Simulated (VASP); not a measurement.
# Ag (Fm-3m) in VASP: settings compared

Ag is run at these levels: PBEsol-based global hybrid with 25 % exact exchange, TPSS; tasks: single point.

Everything below comes from runs of VASP 6.6.1. Logs are shortened: lines on timing, memory, paths and dates and some standing lists are left out, and cuts for length are marked.

## 1. The cell of the first run

The structure is cubic, space group Fm-3m (No. 225). Conventional cell: a = 4.113 Å, b = 4.113 Å, c = 4.113 Å, α = 90.00°, β = 90.00°, γ = 90.00°. Ag (site symmetry m-3m) has 12 Ag at 2.91 Å within 3.8 Å.

## 2. Single point, PBEsol-based global hybrid with 25 % exact exchange

POSCAR

```
Ag
1.0
    0.0000000000      2.0562785400      2.0562785400
    2.0562785400      0.0000000000      2.0562785400
    2.0562785400      2.0562785400      0.0000000000
Ag
1
Direct
    0.0000000000      0.0000000000      0.0000000000
```

INCAR.step1

```
SYSTEM = Ag
  ALGO = Normal
  EDIFF = 1E-5
  ENCUT = 520
  GGA = PE
  ISIF = 2
  ISMEAR = -1
  LASPH = .TRUE.
  LREAL = .FALSE.
  LWAVE = .TRUE.
  NBANDS = 12
  NELM = 100
  PREC = Accurate
  SIGMA = 0.05
```

INCAR.step2

```
SYSTEM = Ag
  AEXX = 0.25
  ALGO = Normal
  EDIFF = 1E-6
  ENCUT = 520
  GGA = PS
  ISIF = 2
  ISMEAR = -1
  ISTART = 1
  LASPH = .TRUE.
  LCHARG = .TRUE.
  LELF = .TRUE.
  LHFCALC = .TRUE.
  LREAL = .FALSE.
  LVHAR = .TRUE.
  LWAVE = .FALSE.
  NBANDS = 12
  NELM = 100
  PREC = Accurate
  PRECFOCK = Normal
  SIGMA = 0.05
```

KPOINTS

```
k-points
0
G
  6 6 6
  0 0 0
```

Potentials or basis: VASP PAW PBE potentials, release 64 (Ag).

Started as:

```sh
cat potpaw_PBE.64/Ag/POTCAR > POTCAR
cp INCAR.step1 INCAR
mpirun -np 1 vasp_std > vasp.out
cp INCAR.step2 INCAR
mpirun -np 1 vasp_std > vasp.out
```

OUTCAR:

```text
SYSTEM = Ag
   AEXX = 0.25
   EDIFF = 1E-6
   ENCUT = 520
   GGA = PS
   ISIF = 2
   ISMEAR = -1
   ISTART = 1
   LASPH = .TRUE.
   LHFCALC = .TRUE.
   LREAL = .FALSE.
   NELM = 100
   PREC = Accurate
   PRECFOCK = Normal

 ion  position               nearest neighbor table
   1  0.000  0.000  0.000-

  LATTYP: Found a face centered cubic cell.
 ALAT       =     4.1125570800

  Lattice vectors:

 A1 = (   0.0000000000,   2.0562785400,   2.0562785400)
 A2 = (   2.0562785400,   0.0000000000,   2.0562785400)
 A3 = (   2.0562785400,   2.0562785400,   0.0000000000)

Analysis of symmetry for initial positions (statically):
=====================================================================
 Subroutine PRICEL returns:
 Original cell was already a primitive cell.

 Routine SETGRP: Setting up the symmetry group for a
 face centered cubic supercell.

 Subroutine GETGRP returns: Found 48 space group operations
 (whereof 48 operations were pure point group operations)
 out of a pool of 48 trial point group operations.

The static configuration has the point symmetry O_h .

Analysis of symmetry for dynamics (positions and initial velocities):
=====================================================================
 Subroutine PRICEL returns:
 Original cell was already a primitive cell.

 Routine SETGRP: Setting up the symmetry group for a
 face centered cubic supercell.

 Subroutine GETGRP returns: Found 48 space group operations
 (whereof 48 operations were pure point group operations)
 out of a pool of 48 trial point group operations.

The dynamic configuration has the point symmetry O_h .

 Subroutine INISYM returns: Found 48 space group operations
 (whereof 48 operations are pure point group operations),
 and found     1 'primitive' translations

----------------------------------------------------------------------------------------

                                     Primitive cell

  volume of cell :      17.3890

  direct lattice vectors                    reciprocal lattice vectors
     0.000000000  2.056278540  2.056278540    -0.243157719  0.243157719  0.243157719
     2.056278540  0.000000000  2.056278540     0.243157719 -0.243157719  0.243157719
     2.056278540  2.056278540  0.000000000     0.243157719  0.243157719 -0.243157719

  length of vectors
     2.908016999  2.908016999  2.908016999     0.421161524  0.421161524  0.421161524

  position of ions in fractional coordinates (direct lattice)
     0.000000000  0.000000000  0.000000000

  ion indices of the primitive-cell ions
   primitive index   ion index
                 1           1

----------------------------------------------------------------------------------------

 KPOINTS: k-points

Automatic generation of k-mesh.
 Grid dimensions read from file:
 generate k-points for:    6    6    6

 Generating k-lattice:

  Cartesian coordinates                     Fractional coordinates (reciprocal lattice)
    -0.040526287  0.040526287  0.040526287     0.166666667  0.000000000  0.000000000
     0.040526287 -0.040526287  0.040526287     0.000000000  0.166666667  0.000000000
     0.040526287  0.040526287 -0.040526287     0.000000000  0.000000000  0.166666667

  Length of vectors
     0.070193587  0.070193587  0.070193587

  Shift w.r.t. Gamma in fractional coordinates (k-lattice)
     0.000000000  0.000000000  0.000000000

 Subroutine IBZKPT returns following result:
 ===========================================

 Found     16 irreducible k-points:

 Following reciprocal coordinates:
            Coordinates               Weight
  0.000000  0.000000  0.000000      1.000000
  0.166667  0.000000  0.000000      8.000000
  0.333333  0.000000  0.000000      8.000000
  0.500000  0.000000  0.000000      4.000000
  0.166667  0.166667  0.000000      6.000000
  0.333333  0.166667  0.000000     24.000000
[... 8 lines left out ...]
 -0.333333  0.333333  0.166667     24.000000
 -0.333333  0.500000  0.166667     12.000000
   k-points           NKPTS =     16   k-points in BZ     NKDIM =    216   number of bands    NBANDS=     12
   number of dos      NEDOS =    301   number of ions     NIONS =      1
   total plane-waves  NPLWV =  13824
   dimension x,y,z NGX =    24 NGY =   24 NGZ =   24
   dimension x,y,z NGXF=    48 NGYF=   48 NGZF=   48
   ions per type =               1
   NGX,Y,Z   is equivalent  to a cutoff of  13.72, 13.72, 13.72 a.u.
   NGXF,Y,Z  is equivalent  to a cutoff of  27.44, 27.44, 27.44 a.u.
 SYSTEM =  Ag
   PREC   = accura    normal or accurate (medium, high low for compatibility)
   ISTART =      1    job   : 0-new  1-cont  2-samecut
   ICHARG =      0    charge: 1-file 2-atom 10-const
   ISPIN  =      1    spin polarized calculation?
   LNONCOLLINEAR =      F non collinear calculations
   LSORBIT =      F    spin-orbit coupling
   LASPH  =      T    aspherical Exc in radial PAW
   ENCUT  =  520.0 eV  38.22 Ry    6.18 a.u.   5.41  5.41  5.41*2*pi/ulx,y,z
   NELM   =    100;   NELMIN=  2; NELMDL=  0     # of ELM steps
   EDIFF  = 0.1E-05   stopping-criterion for ELM
   LREAL  =      F    real-space projection
   EDIFFG = 0.1E-04   stopping-criterion for IOM
   NSW    =      0    number of steps for IOM
   IBRION =     -1    ionic relax: 0-MD 1-quasi-New 2-CG
   NFREE  =      0    steps in history (QN), initial steepest desc. (CG)
   ISIF   =      2    stress and relaxation
   ISYM   =      3    0-nonsym 1-usesym 2-fastsym
   POTIM  = 0.5000    time-step for ionic-motion
   TEBEG  =    0.0;   TEEND  =   0.0 temperature during run
   PSTRESS=    0.0 pullay stress
   NELECT =      11.0000    total number of electrons
   NUPDOWN=      -1.0000    fix difference up-down
   EMIN   =  10.00;   EMAX   =-10.00  energy-range for DOS
   EFERMI =   0.00;   METHOD = LEGACY
   ISMEAR =    -1;   SIGMA  =   0.05  broadening in eV -4-tet -1-fermi 0-gaus
   EFERMI_NEDOS =   21; number of points for ismear=-14 and -15
   IALGO  =     38    algorithm
   IMIX   =      1    mixing-type and parameters
     AMIX     =   0.40;   BMIX     =  1.00
     AMIX_MAG =   1.60;   BMIX_MAG =  1.00
  volume/ion in A,a.u.               =      17.39       117.35
  Fermi-wavevector in a.u.,A,eV,Ry     =   1.405337  2.655702 26.871123  1.974972
  Thomas-Fermi vector in A             =   2.527808
   LORBIT       =      0    0 simple, 1 ext, 2 COOP (PROOUT), +10 PAW based schemes
   GGA     = PS    functional components
   LHFCALC =     T    Hartree Fock is set to
   PRECFOCK=normal    Normal, Fast or Accurate (Low or Medium for compatibility)
   ENCUT4O =  -1.0   cutoff for four orbital integrals eV
   NKREDX  =     1    reduce k-point grid by
   NKREDY  =     1    reduce k-point grid by
   NKREDZ  =     1    reduce k-point grid by
   AEXX    =    0.2500 exact exchange contribution
   HFSCREEN=    0.0000 screening length (either q_TF or 0.3 A-1)
   HFSCREENC=   0.0000 screening length for correlation (either q_TF or 0.3 A-1)
   ENCUTFOCK=  -1.0 apply spherical cutoff to Coloumb kernel
   IVDW    =     0    specifies the selected vdW correction
   LEPSILON=     F    determine dielectric tensor
   LRPA    =     F    only Hartree local field effects (RPA)
 non-spin polarized calculation
  energy-cutoff  :      520.00
  volume of cell :       17.39
 maximum number of plane-waves:       483
 NGX is ok and might be reduce to    24

 number of electron      10.9999999 magnetization

 Free energy of the ion-electron system (eV)
  ---------------------------------------------------
  ext. energy  EPLUGINS =         0.00000000
  ---------------------------------------------------
  free energy    TOTEN  =        -3.39580688 eV

  energy without entropy =       -3.38843090  energy(sigma->0) =       -3.39211889

 E-fermi :   7.4484     XC(G=0):  -9.6188

 val. band max:        7.4228070111   @ k =   0.5000   0.3333   0.1667
 cond. band min:       8.7163701803   @ k =   0.5000   0.1667   0.0000
 fundamental gap:      1.2935631691
 Fermi energy:         7.4484203885

 k-point     1 :       0.0000    0.0000    0.0000
  band No.  band energies     occupation
      1      -1.1595      2.00000
      2       1.3951      2.00000
      3       1.3951      2.00000
      4       1.3951      2.00000
      5       2.4436      2.00000
      6       2.4436      2.00000
      7      25.1532      0.00000
      8      28.8075      0.00000
      9      28.8075      0.00000
     10      28.8075      0.00000
     11      33.4360      0.00000
     12      34.7844      0.00000

 k-point     2 :       0.1667    0.0000    0.0000
  band No.  band energies     occupation
      1      -0.3025      2.00000
      2       1.3493      2.00000
      3       1.5801      2.00000
      4       1.5801      2.00000
      5       2.4266      2.00000
      6       2.4266      2.00000
      7      23.3888      0.00000
      8      26.0484      0.00000
      9      29.0354      0.00000
     10      29.0354      0.00000
     11      32.1536      0.00000
     12      33.6145      0.00000

 k-point     3 :       0.3333    0.0000    0.0000
  band No.  band energies     occupation
      1       0.0527      2.00000
      2       1.5057      2.00000
      3       1.5057      2.00000
      4       2.9306      2.00000
      5       2.9306      2.00000
      6       3.6714      2.00000
      7      16.8716      0.00000
      8      25.0704      0.00000
      9      28.1851      0.00000
     10      28.1851      0.00000
     11      32.0733      0.00000
     12      32.0733      0.00000
[... 166 lines left out ...]
 k-point    15 :      -0.3333    0.3333    0.1667
  band No.  band energies     occupation
      1       0.7262      2.00000
      2       0.8432      2.00000
      3       1.5169      2.00000
      4       2.3613      2.00000
      5       3.3160      2.00000
      6      12.1650      0.00000
      7      13.1329      0.00000
      8      19.2646      0.00000
      9      19.7654      0.00000
     10      29.0920      0.00000
     11      32.2694      0.00000
     12      37.1495      0.00000

 k-point    16 :      -0.3333    0.5000    0.1667
  band No.  band energies     occupation
      1       0.2646      2.00000
      2       0.4489      2.00000
      3       2.1209      2.00000
      4       2.7422      2.00000
      5       3.5871      2.00000
      6      12.5907      0.00000
      7      15.8405      0.00000
      8      16.9078      0.00000
      9      17.6074      0.00000
     10      29.3119      0.00000
     11      31.1291      0.00000
     12      35.0881      0.00000

------------------------ aborting loop because EDIFF is reached ----------------------------------------

  FORCE on cell =-STRESS in cart. coord.  units (eV):
  Direction    XX          YY          ZZ          XY          YZ          ZX
  --------------------------------------------------------------------------------------
  -------------------------------------------------------------------------------------
  Total       -0.2873175     -0.2873175     -0.2873175      0.0000000      0.0000000      0.0000000
  in kB      -26.4726107    -26.4726107    -26.4726107      0.0000000      0.0000000      0.0000000
  external PRESSURE =     -26.4726107 kB  Pullay stress =       0.0000000 kB

 VOLUME and BASIS-vectors are now :
 -----------------------------------------------------------------------------
  energy-cutoff  :      520.00
  volume of cell :       17.39
      direct lattice vectors                 reciprocal lattice vectors
     0.000000000  2.056278540  2.056278540    -0.243157719  0.243157719  0.243157719
     2.056278540  0.000000000  2.056278540     0.243157719 -0.243157719  0.243157719
     2.056278540  2.056278540  0.000000000     0.243157719  0.243157719 -0.243157719

 POSITION                                       TOTAL-FORCE (eV/Angst)
 -----------------------------------------------------------------------------------
      0.00000      0.00000      0.00000        -0.000000     -0.000000     -0.000000
 -----------------------------------------------------------------------------------
    total drift:                                0.000000     -0.000000     -0.000000

  FREE ENERGIE OF THE ION-ELECTRON SYSTEM (eV)
  ---------------------------------------------------
  free  energy   TOTEN  =        -3.3958068826 eV

  energy  without entropy=       -3.3884308969  energy(sigma->0) =       -3.39211889
```

It took 10 min on 1 thread of Intel Xeon Platinum 8488C (Sapphire Rapids), shared host; peak memory 0.16 GiB.

Results:

```yaml
Free_energy: -3.3958 eV
Pressure: -2.6 GPa
Band_gap_on_the_k_mesh: zero (an odd number of electrons rules out a gap without spin polarisation)
```

Caveat: the k points lie up to 0.44 Å⁻¹ apart, too coarse for converged energies and pressures of a metal; the PAW data sets were made with another functional, which shifts forces and pressure a little.

## 3. Single point, TPSS

This run uses another cell than the first one, of 17.05 Å³/atom.

POSCAR

```
Ag
1.0
    0.0000000000      2.0427500000      2.0427500000
    2.0427500000      0.0000000000      2.0427500000
    2.0427500000      2.0427500000      0.0000000000
Ag
1
Direct
    0.0000000000      0.0000000000      0.0000000000
```

INCAR.step1

```
ISMEAR = 1
SIGMA = 0.1
LWAVE = T
LCHARG = T
ISIF = 2
NELM = 100
ALGO = Normal
PREC = Accurate
LASPH = T
LREAL = F
EDIFF = 1E-5
GGA_COMPAT = F
ENCUT = 500
GGA = PE
```

INCAR.step2

```
METAGGA = TPSS
ISMEAR = 1
SIGMA = 0.1
LWAVE = F
LCHARG = F
ISIF = 2
NELM = 100
ALGO = All
PREC = Accurate
LASPH = T
LREAL = F
EDIFF = 1E-6
GGA_COMPAT = F
ENCUT = 500
LMIXTAU = T
ISTART = 1
ISEARCH = 1
```

KPOINTS

```
k-points
0
Gamma
  11 11 11
```

Potentials or basis: VASP PAW PBE potentials, release 64 (Ag).

Started as:

```sh
cat potpaw_PBE.64/Ag/POTCAR > POTCAR
cp INCAR.step1 INCAR
mpirun -np 1 vasp_std > vasp.out
cp INCAR.step2 INCAR
mpirun -np 1 vasp_std > vasp.out
```

Run time: 20 s. Hardware: 1 thread of Intel Xeon 6975P-C (Granite Rapids), shared host; peak memory 0.15 GiB.

The run converged. Its results:

- Free energy: -11.1274 eV
- Pressure: -0.2 GPa
- Band gap on the k mesh: zero (an odd number of electrons rules out a gap without spin polarisation)

Levels at points of the mesh, in eV from the Fermi level:
```tsv
k point	band 4	band 5	band 6	band 7	band 8	band 9
(0.00, 0.00, 0.00)	-5.08	-4.05	-4.05	15.72	19.38	19.38
```

Caveat: the PAW data sets were made with another functional, which shifts forces and pressure a little.

The gap in the log of VASP goes by the Fermi energy; the results here count the filled bands.